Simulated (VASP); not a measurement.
# GaP (F-43m) in VASP: further runs

Runs on GaP. Level: LDA. Tasks: relaxation of cell and atoms, single point.

Program: VASP 6.6.1. These are calculated values, not measurements. Logs are shortened: lines on timing, memory, paths and dates and some standing lists are left out, and cuts for length are marked.

## Step 1: The cell of the first run

The structure is cubic, space group F-43m (No. 216). Conventional cell: a = 5.116 Å, b = 5.116 Å, c = 5.116 Å, α = 90.00°, β = 90.00°, γ = 90.00°. Within 2.9 Å of Ga (site symmetry -43m) lie 4 P at 2.22 Å. Within 2.9 Å of P (site symmetry -43m) lie 4 Ga at 2.22 Å.

## Step 2: Relaxation of cell and atoms, LDA, target pressure 20 GPa, at which the enthalpy is minimised

INCAR reads:

```
SYSTEM = GaP
PREC = Accurate
ENCUT = 500
EDIFF = 1E-7
ISMEAR = 0
SIGMA = 0.01
LREAL = .False.
LASPH = .True.
NELM = 120
ALGO = Normal
ISIF = 3
LWAVE = .False.
LCHARG = .False.
IBRION = 2
NSW = 80
EDIFFG = -0.001
PSTRESS = 200.0
GGA_COMPAT = .False.
NELMIN = 4
```

KPOINTS reads:

```
Automatic mesh
0
Gamma
  10 10 10
  0 0 0
```

POSCAR reads:

```
GaP
1.0
    0.0000000000      2.5579550588      2.5579550588
    2.5579550588      0.0000000000      2.5579550588
    2.5579550588      2.5579550588      0.0000000000
Ga P
1 1
Direct
    0.0000000000      0.0000000000      0.0000000000
    0.7500000000      0.7500000000      0.7500000000
```

Potentials or basis: VASP PAW LDA potentials, release 64 (Ga_d, P).

Command:

```
cat potpaw_LDA.64/Ga_d/POTCAR potpaw_LDA.64/P/POTCAR > POTCAR
mpirun -np 1 vasp_std > vasp.out
```

OUTCAR:

```text
SYSTEM = GaP
   PREC = Accurate
   ENCUT = 500
   EDIFF = 1E-7
   ISMEAR = 0
   LREAL = .False.
   LASPH = .True.
   NELM = 120
   ISIF = 3
   IBRION = 2
   NSW = 80
   EDIFFG = -0.001
   PSTRESS = 200.0
   NELMIN = 4

 ion  position               nearest neighbor table
   1  0.000  0.000  0.000-   2 2.22   2 2.22   2 2.22   2 2.22
   2  0.750  0.750  0.750-   1 2.22   1 2.22   1 2.22   1 2.22

  LATTYP: Found a face centered cubic cell.
 ALAT       =     5.1159101176

  Lattice vectors:

 A1 = (   0.0000000000,   2.5579550588,   2.5579550588)
 A2 = (   2.5579550588,   0.0000000000,   2.5579550588)
 A3 = (   2.5579550588,   2.5579550588,   0.0000000000)

Analysis of symmetry for initial positions (statically):
=====================================================================
 Subroutine PRICEL returns:
 Original cell was already a primitive cell.

 Routine SETGRP: Setting up the symmetry group for a
 face centered cubic supercell.

 Subroutine GETGRP returns: Found 24 space group operations
 (whereof 24 operations were pure point group operations)
 out of a pool of 48 trial point group operations.

The static configuration has the point symmetry T_d .

Analysis of symmetry for dynamics (positions and initial velocities):
=====================================================================
 Subroutine PRICEL returns:
 Original cell was already a primitive cell.

 Routine SETGRP: Setting up the symmetry group for a
 face centered cubic supercell.

 Subroutine GETGRP returns: Found 24 space group operations
 (whereof 24 operations were pure point group operations)
 out of a pool of 48 trial point group operations.

The dynamic configuration has the point symmetry T_d .

 Subroutine INISYM returns: Found 24 space group operations
 (whereof 24 operations are pure point group operations),
 and found     1 'primitive' translations

----------------------------------------------------------------------------------------

                                     Primitive cell

  volume of cell :      33.4741

  direct lattice vectors                    reciprocal lattice vectors
     0.000000000  2.557955059  2.557955059    -0.195468641  0.195468641  0.195468641
     2.557955059  0.000000000  2.557955059     0.195468641 -0.195468641  0.195468641
     2.557955059  2.557955059  0.000000000     0.195468641  0.195468641 -0.195468641

  length of vectors
     3.617494736  3.617494736  3.617494736     0.338561618  0.338561618  0.338561618

  position of ions in fractional coordinates (direct lattice)
     0.000000000  0.000000000  0.000000000
     0.750000000  0.750000000  0.750000000

  ion indices of the primitive-cell ions
   primitive index   ion index
                 1           1
                 2           2

----------------------------------------------------------------------------------------

 KPOINTS: Automatic mesh

Automatic generation of k-mesh.
 Grid dimensions read from file:
 generate k-points for:   10   10   10

 Generating k-lattice:

  Cartesian coordinates                     Fractional coordinates (reciprocal lattice)
    -0.019546864  0.019546864  0.019546864     0.100000000  0.000000000  0.000000000
     0.019546864 -0.019546864  0.019546864     0.000000000  0.100000000  0.000000000
     0.019546864  0.019546864 -0.019546864     0.000000000  0.000000000  0.100000000

  Length of vectors
     0.033856162  0.033856162  0.033856162

  Shift w.r.t. Gamma in fractional coordinates (k-lattice)
     0.000000000  0.000000000  0.000000000

 Subroutine IBZKPT returns following result:
 ===========================================

 Found     47 irreducible k-points:

 Following reciprocal coordinates:
            Coordinates               Weight
  0.000000  0.000000  0.000000      1.000000
  0.100000  0.000000  0.000000      8.000000
  0.200000  0.000000  0.000000      8.000000
  0.300000  0.000000  0.000000      8.000000
  0.400000  0.000000  0.000000      8.000000
  0.500000  0.000000  0.000000      4.000000
[... 16 lines left out ...]
  0.300000  0.300000  0.000000      6.000000
  0.400000  0.300000  0.000000     24.000000
 [... further k-points ...]
   k-points           NKPTS =     47   k-points in BZ     NKDIM =     47   number of bands    NBANDS=     13
   number of dos      NEDOS =    301   number of ions     NIONS =      2
   total plane-waves  NPLWV =  21952
   dimension x,y,z NGX =    28 NGY =   28 NGZ =   28
   dimension x,y,z NGXF=    56 NGYF=   56 NGZF=   56
   ions per type =               1   1
   NGX,Y,Z   is equivalent  to a cutoff of  12.87, 12.87, 12.87 a.u.
   NGXF,Y,Z  is equivalent  to a cutoff of  25.74, 25.74, 25.74 a.u.
 SYSTEM =  GaP
   PREC   = accura    normal or accurate (medium, high low for compatibility)
   ISTART =      0    job   : 0-new  1-cont  2-samecut
   ICHARG =      2    charge: 1-file 2-atom 10-const
   ISPIN  =      1    spin polarized calculation?
   LNONCOLLINEAR =      F non collinear calculations
   LSORBIT =      F    spin-orbit coupling
   LASPH  =      T    aspherical Exc in radial PAW
   ENCUT  =  500.0 eV  36.75 Ry    6.06 a.u.   6.60  6.60  6.60*2*pi/ulx,y,z
   NELM   =    120;   NELMIN=  4; NELMDL= -5     # of ELM steps
   EDIFF  = 0.1E-06   stopping-criterion for ELM
   LREAL  =      F    real-space projection
   EDIFFG = -.1E-02   stopping-criterion for IOM
   NSW    =     80    number of steps for IOM
   IBRION =      2    ionic relax: 0-MD 1-quasi-New 2-CG
   NFREE  =      1    steps in history (QN), initial steepest desc. (CG)
   ISIF   =      3    stress and relaxation
   ISYM   =      2    0-nonsym 1-usesym 2-fastsym
   POTIM  = 0.5000    time-step for ionic-motion
   TEBEG  =    0.0;   TEEND  =   0.0 temperature during run
   PSTRESS=  200.0 pullay stress
   NELECT =      18.0000    total number of electrons
   NUPDOWN=      -1.0000    fix difference up-down
   EMIN   =  10.00;   EMAX   =-10.00  energy-range for DOS
   EFERMI =   0.00;   METHOD = LEGACY
   ISMEAR =     0;   SIGMA  =   0.01  broadening in eV -4-tet -1-fermi 0-gaus
   EFERMI_NEDOS =   21; number of points for ismear=-14 and -15
   IALGO  =     38    algorithm
   IMIX   =      4    mixing-type and parameters
     AMIX     =   0.40;   BMIX     =  1.00
     AMIX_MAG =   1.60;   BMIX_MAG =  1.00
  volume/ion in A,a.u.               =      16.74       112.95
  Fermi-wavevector in a.u.,A,eV,Ry     =   1.331260  2.515716 24.112955  1.772252
  Thomas-Fermi vector in A             =   2.460284
   LORBIT       =      0    0 simple, 1 ext, 2 COOP (PROOUT), +10 PAW based schemes
   GGA     = CA    functional components
   LHFCALC =     F    Hartree Fock is set to
   AEXX    =    0.0000 exact exchange contribution
   IVDW    =     0    specifies the selected vdW correction
   LEPSILON=     F    determine dielectric tensor
   LRPA    =     F    only Hartree local field effects (RPA)
 conjugate gradient relaxation of ions
 non-spin polarized calculation
 Gauss-broadening in eV      SIGMA  =   0.01
  energy-cutoff  :      500.00
  volume of cell :       33.47
 maximum number of plane-waves:       875
 NGX is ok and might be reduce to    28

--------------------------------------- Ionic step        1  -------------------------------------------

 number of electron      17.9999995 magnetization

 Free energy of the ion-electron system (eV)
  ---------------------------------------------------
  ext. energy  EPLUGINS =         0.00000000
  ---------------------------------------------------
  free energy    TOTEN  =       -10.13791057 eV

  energy without entropy =      -10.13791057  energy(sigma->0) =      -10.13791057

------------------------ aborting loop because EDIFF is reached ----------------------------------------

  FORCE on cell =-STRESS in cart. coord.  units (eV):
  Direction    XX          YY          ZZ          XY          YZ          ZX
  --------------------------------------------------------------------------------------
  -------------------------------------------------------------------------------------
  Total        4.2121279      4.2121279      4.2121279      0.0000000     -0.0000000      0.0000000
  in kB      201.6059782    201.6059782    201.6059782      0.0000000     -0.0000000      0.0000000
  external PRESSURE =       1.6059782 kB  Pullay stress =     200.0000000 kB

 VOLUME and BASIS-vectors are now :
 -----------------------------------------------------------------------------
  energy-cutoff  :      500.00
  volume of cell :       33.47
      direct lattice vectors                 reciprocal lattice vectors
     0.000000000  2.557955059  2.557955059    -0.195468641  0.195468641  0.195468641
     2.557955059  0.000000000  2.557955059     0.195468641 -0.195468641  0.195468641
     2.557955059  2.557955059  0.000000000     0.195468641  0.195468641 -0.195468641
[... 122 lines left out ...]
  FREE ENERGIE OF THE ION-ELECTRON SYSTEM (eV)
  ---------------------------------------------------
  free  energy   TOTEN  =       -10.1421987264 eV

  energy  without entropy=      -10.1421987264  energy(sigma->0) =      -10.14219873

  enthalpy is  TOTEN    =        -5.9593517181 eV   P V=        4.1828470082

--------------------------------------- Ionic step        5  -------------------------------------------

 number of electron      17.9999996 magnetization

 Free energy of the ion-electron system (eV)
  ---------------------------------------------------
  ext. energy  EPLUGINS =         0.00000000
  ---------------------------------------------------
  free energy    TOTEN  =       -10.14198425 eV

  energy without entropy =      -10.14198425  energy(sigma->0) =      -10.14198425

 E-fermi :   6.7140     XC(G=0): -11.0340

 val. band max:        6.6687131230   @ k =   0.0000   0.0000   0.0000
 cond. band min:       7.7262970097   @ k =   0.5000   0.5000   0.0000
 fundamental gap:      1.0575838867
 Fermi energy:         6.7140190786

 k-point     1 :       0.0000    0.0000    0.0000
  band No.  band energies     occupation
      1      -8.5187      2.00000
      2      -8.5187      2.00000
      3      -8.5187      2.00000
      4      -8.3489      2.00000
      5      -8.3489      2.00000
      6      -7.4341      2.00000
      7       6.6687      2.00000
      8       6.6687      2.00000
      9       6.6687      2.00000
     10       9.9209      0.00000
     11      10.3506      0.00000
     12      10.3506      0.00000
     13      10.3506      0.00000

 k-point     2 :       0.1000    0.0000    0.0000
  band No.  band energies     occupation
      1      -8.5418      2.00000
      2      -8.5132      2.00000
      3      -8.5132      2.00000
      4      -8.3491      2.00000
      5      -8.3491      2.00000
      6      -7.2639      2.00000
      7       5.4058      2.00000
      8       6.4532      2.00000
      9       6.4532      2.00000
     10       9.9397      0.00000
     11      10.6599      0.00000
[... 339 lines left out ...]
 k-point    24 :       0.4000    0.3000    0.0000
  band No.  band energies     occupation
      1      -8.6873      2.00000
      2      -8.4347      2.00000
      3      -8.4295      2.00000
      4      -8.4015      2.00000
      5      -8.3187      2.00000
      6      -4.9086      2.00000
      7       0.7141      2.00000
      8       3.3069      2.00000
      9       3.7622      2.00000
     10       8.2851      0.00000
     11       9.5696      0.00000
     12      15.0431      0.00000
     13      15.3493      0.00000

 [... further k-points ...]
[... 5 lines left out ...]
  --------------------------------------------------------------------------------------
  -------------------------------------------------------------------------------------
  Total        4.1824901      4.1824901      4.1824901     -0.0000000      0.0000000     -0.0000000
  in kB      199.9931950    199.9931950    199.9931950     -0.0000000      0.0000000     -0.0000000
  external PRESSURE =      -0.0068050 kB  Pullay stress =     200.0000000 kB

 VOLUME and BASIS-vectors are now :
 -----------------------------------------------------------------------------
  energy-cutoff  :      500.00
  volume of cell :       33.51
      direct lattice vectors                 reciprocal lattice vectors
     0.000000000  2.558782845  2.558782845    -0.195405406  0.195405406  0.195405406
     2.558782845 -0.000000000  2.558782845     0.195405406 -0.195405406  0.195405406
     2.558782845  2.558782845  0.000000000     0.195405406  0.195405406 -0.195405406

 POSITION                                       TOTAL-FORCE (eV/Angst)
 -----------------------------------------------------------------------------------
      0.00000      0.00000      0.00000         0.000000      0.000000      0.000000
      3.83817      3.83817      3.83817        -0.000000     -0.000000     -0.000000
 -----------------------------------------------------------------------------------
    total drift:                               -0.000001     -0.000001     -0.000001

  FREE ENERGIE OF THE ION-ELECTRON SYSTEM (eV)
  ---------------------------------------------------
  free  energy   TOTEN  =       -10.1419842477 eV

  energy  without entropy=      -10.1419842477  energy(sigma->0) =      -10.14198425

  enthalpy is  TOTEN    =        -5.9593518208 eV   P V=        4.1826324268

 reached required accuracy - stopping structural energy minimisation
```

Wall time 35 s (1 thread of Intel Xeon 8481C, shared host); peak memory 0.16 GiB.

What came out:

* Free energy: -10.1420 eV
* Relaxed volume: 16.75 Å³/atom
* Relaxed cell: a = 3.619 Å, b = 3.619 Å, c = 3.619 Å, α = 60.00°, β = 60.00°, γ = 60.00°
* Space group after relaxing (to 0.1 Å): F-43m (No. 216)
* Energy change on relaxing (the run minimises the enthalpy): -2.0 meV/atom
* Ionic steps: 5
* Pressure after relaxing: 20.0 GPa
* Band gap on the k mesh: 1.06 eV (least direct gap 3.25 eV)

The path:
```tsv
step	energy change (eV)	largest force (eV/Å)	pressure (GPa)	volume (Å³)
1	0.0000	0.0000	20.16	33.47
2	-0.0101	0.0000	19.75	33.56
3	-0.0039	0.0000	20.02	33.51
4	-0.0043	0.0000	19.98	33.51
5	-0.0041	0.0000	20.00	33.51
```

Final structure:
```cif
data_structure
_symmetry_space_group_name_H-M 'P 1'
_symmetry_Int_Tables_number 1
_cell_length_a 3.6187
_cell_length_b 3.6187
_cell_length_c 3.6187
_cell_angle_alpha 60.000
_cell_angle_beta 60.000
_cell_angle_gamma 60.000
_cell_volume 33.51
loop_
_atom_site_label
_atom_site_type_symbol
_atom_site_fract_x
_atom_site_fract_y
_atom_site_fract_z
_atom_site_occupancy
Ga1 Ga 0.00000 0.00000 0.00000 1
P1 P 0.75000 0.75000 0.75000 1
```

Levels at points of the mesh, in eV from the valence-band top:
```
           k point  band 7  band 8  band 9  band 10  band 11  band 12
(0.00, 0.00, 0.00)    0.00    0.00    0.00     3.25     3.68     3.68
(0.50, 0.00, 0.00)   -7.94   -1.44   -1.44     2.10     4.52     4.52
(0.50, 0.50, 0.00)   -7.83   -3.45   -3.45     1.06     1.40    11.87
```

Caveat: the cell is relaxed towards a set pressure, so the run minimises the enthalpy, not the energy.

## Step 3: Relaxation of cell and atoms, LDA, target pressure 1 GPa, at which the enthalpy is minimised

This run uses another cell than the first one, of 19.59 Å³/atom.

INCAR reads:

```
PREC = Accurate
ENCUT = 500
EDIFF = 1E-7
ISMEAR = 0
SIGMA = 0.01
LREAL = F
LASPH = T
NELM = 120
ALGO = Normal
ISIF = 3
LWAVE = F
LCHARG = F
GGA = CA
IBRION = 2
NSW = 80
EDIFFG = -0.001
PSTRESS = 10.0
GGA_COMPAT = F
NELMIN = 4
```

KPOINTS reads:

```
Automatic mesh
0
Gamma
  8 8 8
```

POSCAR reads:

```
GaP
1.0
    0.0000000000      2.6956501085      2.6956501085
    2.6956501085      0.0000000000      2.6956501085
    2.6956501085      2.6956501085      0.0000000000
Ga P
1 1
Direct
    0.0000000000      0.0000000000      0.0000000000
    0.7500000000      0.7500000000      0.7500000000
```

Potentials or basis: VASP PAW LDA potentials, release 64 (Ga_d, P).

Command:

```
cat potpaw_LDA.64/Ga_d/POTCAR potpaw_LDA.64/P/POTCAR > POTCAR
mpirun -np 1 vasp_std > vasp.out
```

Wall time 28 s (1 thread of Intel Xeon 8481C, shared host); peak memory 0.15 GiB.

It converged, with:

```
Free energy                                                : -10.4494 eV
Relaxed volume                                             : 19.40 Å³/atom
Relaxed cell                                               : a = 3.800 Å, b = 3.800 Å, c = 3.800 Å, α = 60.00°, β = 60.00°, γ = 60.00°
Space group after relaxing (to 0.1 Å)                      : F-43m (No. 216)
Energy change on relaxing (the run minimises the enthalpy) : +0.6 meV/atom
Ionic steps                                                : 8
Pressure after relaxing                                    : 1.0 GPa
Band gap on the k mesh                                     : 1.41 eV (least direct gap 1.99 eV)
```

The path:
| step | energy change (eV) | largest force (eV/Å) | pressure (GPa) | volume (Å³) |
| --- | --- | --- | --- | --- |
| 1 | 0.0000 | 0.0000 | 0.12 | 39.18 |
| 2 | 0.0032 | 0.0000 | 1.61 | 38.57 |
| 3 | 0.0013 | 0.0000 | 0.99 | 38.80 |
| 4 | 0.0014 | 0.0000 | 1.03 | 38.79 |
| 5 | 0.0012 | 0.0000 | 0.97 | 38.81 |
| 6 | 0.0013 | 0.0000 | 1.01 | 38.80 |
| 7 | 0.0013 | 0.0000 | 0.98 | 38.80 |
| 8 | 0.0013 | 0.0000 | 1.00 | 38.80 |

Final structure:
```xyz
2
Lattice="0.0000 2.6870 2.6870 2.6870 0.0000 2.6870 2.6870 2.6870 0.0000" Properties=species:S:1:pos:R:3 pbc="T T T"
Ga    2.6870    5.3741    2.6870
P     4.0306    4.0306    4.0306
```

Levels at points of the mesh, in eV from the valence-band top:
```csv
k point,band 7,band 8,band 9,band 10,band 11,band 12
"(0.00, 0.00, 0.00)",0.00,0.00,0.00,1.99,3.78,3.78
"(0.50, 0.00, 0.00)",-6.96,-1.19,-1.19,1.65,4.62,4.62
"(0.50, 0.50, 0.00)",-7.04,-2.86,-2.86,1.41,1.64,10.78
```

Caveat: the cell is relaxed towards a set pressure, so the run minimises the enthalpy, not the energy. A k mesh can miss the band edges.

(Continued in part 2 of 2.)
